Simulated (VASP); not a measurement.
# ZrB (R-3m) in VASP: single point with r2SCAN

Aim: the single point of ZrB with r2SCAN.

Everything below comes from runs of VASP 6.6.1. Logs are shortened: lines on timing, memory, paths and dates and some standing lists are left out, and cuts for length are marked.

### 1 The cell of the first run

Symmetry: R-3m, No. 166, trigonal system. The conventional cell has a = 3.476 Å, b = 3.476 Å, c = 8.491 Å, α = 90.00°, β = 90.00°, γ = 120.00°. Zr (site symmetry -3m) has 6 B at 2.46 Å within 3.2 Å. Within 3.2 Å of B (site symmetry -3m) lie 6 Zr at 2.46 Å.

### 2 Single point, r2SCAN

Input file POSCAR:

```
ZrB
1.0
    3.4761611204     -0.0000003052      0.0000000000
   -1.7380802959      3.0104439905      0.0000000000
    0.0000000000      0.0000000000      8.4909620668
Zr B
3 3
Direct
    0.0000000000      0.0000000000      0.0000000000
    0.3333333333      0.6666666667      0.3333333333
    0.6666666667      0.3333333333      0.6666666667
    0.6666666667      0.3333333333      0.1666666667
    0.0000000000      0.0000000000      0.5000000000
    0.3333333333      0.6666666667      0.8333333333
```

Input file INCAR.step1:

```
SYSTEM = ZrB
PREC     = Accurate       ! precision mode
ENCUT    = 520            ! plane-wave cutoff, eV
ISMEAR   = 0              ! smearing method
SIGMA    = 0.1            ! smearing width, eV
LREAL    = .False.        ! projectors in reciprocal space
LASPH    = .True.         ! aspherical terms in the spheres
NELM     = 100            ! most SCF steps
NBANDS   = 32             ! bands
GGA      = PE             ! functional
ALGO     = Normal         ! electronic algorithm
EDIFF    = 1E-4           ! SCF threshold, eV
LWAVE    = .True.         ! write WAVECAR
LCHARG   = .False.        ! write CHGCAR
```

Input file INCAR.step2:

```
SYSTEM = ZrB
PREC     = Accurate       ! precision mode
ENCUT    = 520            ! plane-wave cutoff, eV
EDIFF    = 1E-6           ! SCF threshold, eV
ISMEAR   = 0              ! smearing method
SIGMA    = 0.1            ! smearing width, eV
LREAL    = .False.        ! projectors in reciprocal space
LASPH    = .True.         ! aspherical terms in the spheres
NELM     = 100            ! most SCF steps
ALGO     = Normal         ! electronic algorithm
ISIF     = 2              ! what is computed and relaxed
LWAVE    = .False.        ! write WAVECAR
LCHARG   = .False.        ! write CHGCAR
METAGGA  = R2SCAN         ! meta-GGA
LMIXTAU  = .True.       
NBANDS   = 32             ! bands
ISTART   = 1
```

Input file KPOINTS:

```
Automatic mesh
0
Gamma
  12 12 4
  0 0 0
```

Potentials or basis: VASP PAW PBE potentials, release 64 (Zr_sv, B).

Started as:

```bash
> cat potpaw_PBE.64/Zr_sv/POTCAR potpaw_PBE.64/B/POTCAR > POTCAR
> cp INCAR.step1 INCAR
> mpirun -np 1 vasp_std > vasp.out
> cp INCAR.step2 INCAR
> mpirun -np 1 vasp_std > vasp.out
```

OUTCAR:

```text
SYSTEM = ZrB
   PREC = Accurate
   ENCUT = 520
   EDIFF = 1E-6
   ISMEAR = 0
   LREAL = .False.
   LASPH = .True.
   NELM = 100
   ISIF = 2
   METAGGA = R2SCAN
   ISTART = 1

 ion  position               nearest neighbor table
   1  0.000  0.000  0.000-   4 2.46   6 2.46   6 2.46   4 2.46   4 2.46   6 2.46   2 3.47   3 3.47
                             2 3.47   3 3.47   2 3.47   3 3.47
   2  0.333  0.667  0.333-   4 2.46   4 2.46   5 2.46   4 2.46   5 2.46   5 2.46   1 3.47   1 3.47
                             1 3.47   3 3.47   3 3.47   3 3.47
   3  0.667  0.333  0.667-   6 2.46   6 2.46   5 2.46   6 2.46   5 2.46   5 2.46   1 3.47   1 3.47
                             1 3.47   2 3.47   2 3.47   2 3.47
   4  0.667  0.333  0.167-   2 2.46   2 2.46   1 2.46   2 2.46   1 2.46   1 2.46
   5  0.000  0.000  0.500-   2 2.46   3 2.46   2 2.46   3 2.46   3 2.46   2 2.46
   6  0.333  0.667  0.833-   3 2.46   3 2.46   1 2.46   3 2.46   1 2.46   1 2.46

  LATTYP: Found a hexagonal cell.
 ALAT       =     3.4761611204
 C/A-ratio  =     2.4426261536

  Lattice vectors:

 A1 = (   3.4761611204,  -0.0000003052,   0.0000000000)
 A2 = (  -1.7380802959,   3.0104439905,   0.0000000000)
 A3 = (   0.0000000000,   0.0000000000,   8.4909620668)

Analysis of symmetry for initial positions (statically):
=====================================================================
 Subroutine PRICEL returns following result:

  LATTYP: Found a trigonal (rhomboedric) cell.
 ALAT       =     3.4696705775
 COS(alpha) =     0.4981275992

  Lattice vectors:

 A1 = (   1.7380806480,   1.0034811269,  -2.8303206895)
 A2 = (  -0.0000001760,  -2.0069625587,  -2.8303206887)
 A3 = (  -1.7380804719,   1.0034814318,  -2.8303206887)

   3 primitive cells build up your supercell.

 Routine SETGRP: Setting up the symmetry group for a
 hexagonal supercell.

 Subroutine GETGRP returns: Found 12 space group operations
 (whereof 12 operations were pure point group operations)
 out of a pool of 24 trial point group operations.

The static configuration has the point symmetry D_3d.

Analysis of symmetry for dynamics (positions and initial velocities):
=====================================================================
 Subroutine PRICEL returns following result:

  LATTYP: Found a trigonal (rhomboedric) cell.
 ALAT       =     3.4696705775
 COS(alpha) =     0.4981275992

  Lattice vectors:

 A1 = (   1.7380806480,   1.0034811269,  -2.8303206895)
 A2 = (  -0.0000001760,  -2.0069625587,  -2.8303206887)
 A3 = (  -1.7380804719,   1.0034814318,  -2.8303206887)

   3 primitive cells build up your supercell.

 Routine SETGRP: Setting up the symmetry group for a
 hexagonal supercell.

 Subroutine GETGRP returns: Found 12 space group operations
 (whereof 12 operations were pure point group operations)
 out of a pool of 24 trial point group operations.

The dynamic configuration has the point symmetry D_3d.

 Subroutine INISYM returns: Found 12 space group operations
 (whereof 12 operations are pure point group operations),
 and found     3 'primitive' translations

----------------------------------------------------------------------------------------

                                     Primitive cell

  volume of cell :      29.6187

  direct lattice vectors                    reciprocal lattice vectors
     1.738080648  1.003481127 -2.830320689     0.287673677  0.166088441 -0.117772284
    -0.000000176 -2.006962559 -2.830320689    -0.000000029 -0.332176933 -0.117772284
    -1.738080472  1.003481432 -2.830320689    -0.287673648  0.166088492 -0.117772284

  length of vectors
     3.469670577  3.469670577  3.469670577     0.352436981  0.352436981  0.352436981

  position of ions in fractional coordinates (direct lattice)
     0.000000000  0.000000000  0.000000000
     0.500000000  0.500000000  0.500000000

  ion indices of the primitive-cell ions
   primitive index   ion index
                 1           1
                 2           4

----------------------------------------------------------------------------------------

 KPOINTS: Automatic mesh

Automatic generation of k-mesh.
 Grid dimensions read from file:
 generate k-points for:   12   12    4

 Generating k-lattice:

  Cartesian coordinates                     Fractional coordinates (reciprocal lattice)
     0.023972806  0.013840703  0.000000000     0.083333333  0.000000000  0.000000000
     0.000000002  0.027681411  0.000000000     0.000000000  0.083333333  0.000000000
     0.000000000  0.000000000  0.029443071     0.000000000  0.000000000  0.250000000

  Length of vectors
     0.027681411  0.027681411  0.029443071

  Shift w.r.t. Gamma in fractional coordinates (k-lattice)
     0.000000000  0.000000000  0.000000000

 Subroutine IBZKPT returns following result:
 ===========================================

 Found     69 irreducible k-points:

 Following reciprocal coordinates:
            Coordinates               Weight
  0.000000  0.000000  0.000000      1.000000
  0.083333  0.000000  0.000000      6.000000
  0.166667  0.000000  0.000000      6.000000
  0.250000  0.000000  0.000000      6.000000
  0.333333  0.000000  0.000000      6.000000
  0.416667  0.000000  0.000000      6.000000
[... 16 lines left out ...]
  0.166667  0.000000  0.250000      6.000000
 -0.000000  0.166667  0.250000      6.000000
 [... further k-points ...]
   k-points           NKPTS =     69   k-points in BZ     NKDIM =     69   number of bands    NBANDS=     32
   number of dos      NEDOS =    301   number of ions     NIONS =      6
   total plane-waves  NPLWV =  50176
   dimension x,y,z NGX =    28 NGY =   28 NGZ =   64
   dimension x,y,z NGXF=    56 NGYF=   56 NGZF=  128
   ions per type =               3   3
   NGX,Y,Z   is equivalent  to a cutoff of  13.39, 13.39, 12.53 a.u.
   NGXF,Y,Z  is equivalent  to a cutoff of  26.78, 26.78, 25.06 a.u.
 SYSTEM =  ZrB
   PREC   = accura    normal or accurate (medium, high low for compatibility)
   ISTART =      1    job   : 0-new  1-cont  2-samecut
   ICHARG =      0    charge: 1-file 2-atom 10-const
   ISPIN  =      1    spin polarized calculation?
   LNONCOLLINEAR =      F non collinear calculations
   LSORBIT =      F    spin-orbit coupling
   LASPH  =      T    aspherical Exc in radial PAW
   ENCUT  =  520.0 eV  38.22 Ry    6.18 a.u.   6.46  6.46 15.79*2*pi/ulx,y,z
   NELM   =    100;   NELMIN=  2; NELMDL=  0     # of ELM steps
   EDIFF  = 0.1E-05   stopping-criterion for ELM
   LREAL  =      F    real-space projection
   EDIFFG = 0.1E-04   stopping-criterion for IOM
   NSW    =      0    number of steps for IOM
   IBRION =     -1    ionic relax: 0-MD 1-quasi-New 2-CG
   NFREE  =      0    steps in history (QN), initial steepest desc. (CG)
   ISIF   =      2    stress and relaxation
   ISYM   =      2    0-nonsym 1-usesym 2-fastsym
   POTIM  = 0.5000    time-step for ionic-motion
   TEBEG  =    0.0;   TEEND  =   0.0 temperature during run
   PSTRESS=    0.0 pullay stress
   NELECT =      45.0000    total number of electrons
   NUPDOWN=      -1.0000    fix difference up-down
   EMIN   =  10.00;   EMAX   =-10.00  energy-range for DOS
   EFERMI =   0.00;   METHOD = LEGACY
   ISMEAR =     0;   SIGMA  =   0.10  broadening in eV -4-tet -1-fermi 0-gaus
   EFERMI_NEDOS =   21; number of points for ismear=-14 and -15
   IALGO  =     38    algorithm
   IMIX   =      4    mixing-type and parameters
     AMIX     =   0.40;   BMIX     =  1.00
     AMIX_MAG =   1.60;   BMIX_MAG =  1.00
  volume/ion in A,a.u.               =      14.81        99.94
  Fermi-wavevector in a.u.,A,eV,Ry     =   1.304918  2.465937 23.168150  1.702811
  Thomas-Fermi vector in A             =   2.435822
   LORBIT       =      0    0 simple, 1 ext, 2 COOP (PROOUT), +10 PAW based schemes
   METAGGA = R2SCAN    functional components
   LHFCALC =     F    Hartree Fock is set to
   AEXX    =    0.0000 exact exchange contribution
   IVDW    =     0    specifies the selected vdW correction
   LEPSILON=     F    determine dielectric tensor
   LRPA    =     F    only Hartree local field effects (RPA)
 non-spin polarized calculation
 Gauss-broadening in eV      SIGMA  =   0.10
  energy-cutoff  :      520.00
  volume of cell :       88.86
 maximum number of plane-waves:      2431
 NGX is ok and might be reduce to    28

 number of electron      45.0000000 magnetization

 Free energy of the ion-electron system (eV)
  ---------------------------------------------------
  ext. energy  EPLUGINS =         0.00000000
  ---------------------------------------------------
  free energy    TOTEN  =       -92.95429108 eV

  energy without entropy =      -92.93762759  energy(sigma->0) =      -92.94595934

 E-fermi :   7.3973     XC(G=0): -12.2807

 val. band max:        7.3880783376   @ k =   0.2500   0.0833   0.2500
 cond. band min:       7.4005130667   @ k =  -0.2500  -0.4167   0.2500
 fundamental gap:      0.0124347291
 Fermi energy:         7.3973209341

 k-point     1 :       0.0000    0.0000    0.0000
  band No.  band energies     occupation
      1     -41.7491      2.00000
      2     -41.7025      2.00000
      3     -41.7025      2.00000
      4     -19.2985      2.00000
      5     -19.2985      2.00000
      6     -18.9164      2.00000
[... 24 lines left out ...]
     31      11.5566      0.00000
     32      11.5566      0.00000

 k-point     2 :       0.0833    0.0000    0.0000
  band No.  band energies     occupation
      1     -41.7455      2.00000
      2     -41.7003      2.00000
      3     -41.7002      2.00000
      4     -19.2931      2.00000
      5     -19.2921      2.00000
      6     -18.9542      2.00000
[... 24 lines left out ...]
     31      11.9058      0.00000
     32      11.9933      0.00000

 k-point     3 :       0.1667    0.0000    0.0000
  band No.  band energies     occupation
      1     -41.7354      2.00000
      2     -41.6946      2.00000
      3     -41.6938      2.00000
      4     -19.2833      2.00000
      5     -19.2764      2.00000
      6     -19.0279      2.00000
[... 24 lines left out ...]
     31      12.4179      0.00000
     32      13.0960      0.00000

 k-point     4 :       0.2500    0.0000    0.0000
  band No.  band energies     occupation
      1     -41.7210      2.00000
      2     -41.6874      2.00000
      3     -41.6850      2.00000
      4     -19.2858      2.00000
      5     -19.2721      2.00000
      6     -19.1159      2.00000
[... 654 lines left out ...]
     31      12.3169      0.00000
     32      12.3451      0.00000

 k-point    23 :       0.1667    0.0000    0.2500
  band No.  band energies     occupation
      1     -41.7315      2.00000
      2     -41.7084      2.00000
      3     -41.6839      2.00000
      4     -19.3592      2.00000
      5     -19.1814      2.00000
      6     -19.0051      2.00000
[... 24 lines left out ...]
     31      12.4533      0.00000
     32      12.7607      0.00000

 k-point    24 :      -0.0000    0.1667    0.2500
  band No.  band energies     occupation
      1     -41.7319      2.00000
      2     -41.7075      2.00000
      3     -41.6843      2.00000
      4     -19.3521      2.00000
      5     -19.1737      2.00000
      6     -19.0385      2.00000
[... 24 lines left out ...]
     31      12.4802      0.00000
     32      13.1346      0.00000

 [... further k-points ...]

------------------------ aborting loop because EDIFF is reached ----------------------------------------

  FORCE on cell =-STRESS in cart. coord.  units (eV):
  Direction    XX          YY          ZZ          XY          YZ          ZX
  --------------------------------------------------------------------------------------
  -------------------------------------------------------------------------------------
  Total        0.0294071      0.0294071      0.0276998     -0.0000000      0.0000000     -0.0000000
  in kB        0.5302445      0.5302445      0.4994597     -0.0000000      0.0000000     -0.0000000
  external PRESSURE =       0.5199829 kB  Pullay stress =       0.0000000 kB

 VOLUME and BASIS-vectors are now :
 -----------------------------------------------------------------------------
  energy-cutoff  :      520.00
  volume of cell :       88.86
      direct lattice vectors                 reciprocal lattice vectors
     3.476161120 -0.000000305  0.000000000     0.287673677  0.166088441  0.000000000
    -1.738080296  3.010443991  0.000000000     0.000000029  0.332176933  0.000000000
     0.000000000  0.000000000  8.490962067     0.000000000  0.000000000  0.117772284

 POSITION                                       TOTAL-FORCE (eV/Angst)
 -----------------------------------------------------------------------------------
      0.00000      0.00000      0.00000         0.000000     -0.000000     -0.000000
      0.00000      2.00696      2.83032        -0.000000     -0.000000     -0.000000
      1.73808      1.00348      5.66064         0.000000      0.000000     -0.000000
      1.73808      1.00348      1.41516        -0.000000      0.000000     -0.000000
      0.00000      0.00000      4.24548        -0.000000      0.000000     -0.000000
      0.00000      2.00696      7.07580        -0.000000      0.000000      0.000000
 -----------------------------------------------------------------------------------
    total drift:                               -0.000000      0.000000     -0.000000

  FREE ENERGIE OF THE ION-ELECTRON SYSTEM (eV)
  ---------------------------------------------------
  free  energy   TOTEN  =       -92.9542910810 eV

  energy  without entropy=      -92.9376275897  energy(sigma->0) =      -92.94595934
```

It took 6.4 min on 1 thread of Intel Xeon 6975P-C (Granite Rapids), shared host; peak memory 0.33 GiB.

What came out:

| Quantity | Value |
| --- | --- |
| Free energy | -92.9543 eV |
| Pressure | 0.1 GPa |
| Band gap on the k mesh | zero (an odd number of electrons rules out a gap without spin polarisation) |

Caveat: the PAW data sets were made with another functional, which shifts forces and pressure a little; an odd number of electrons without spin polarisation forces a metal; a magnetic or distorted state may lie lower.
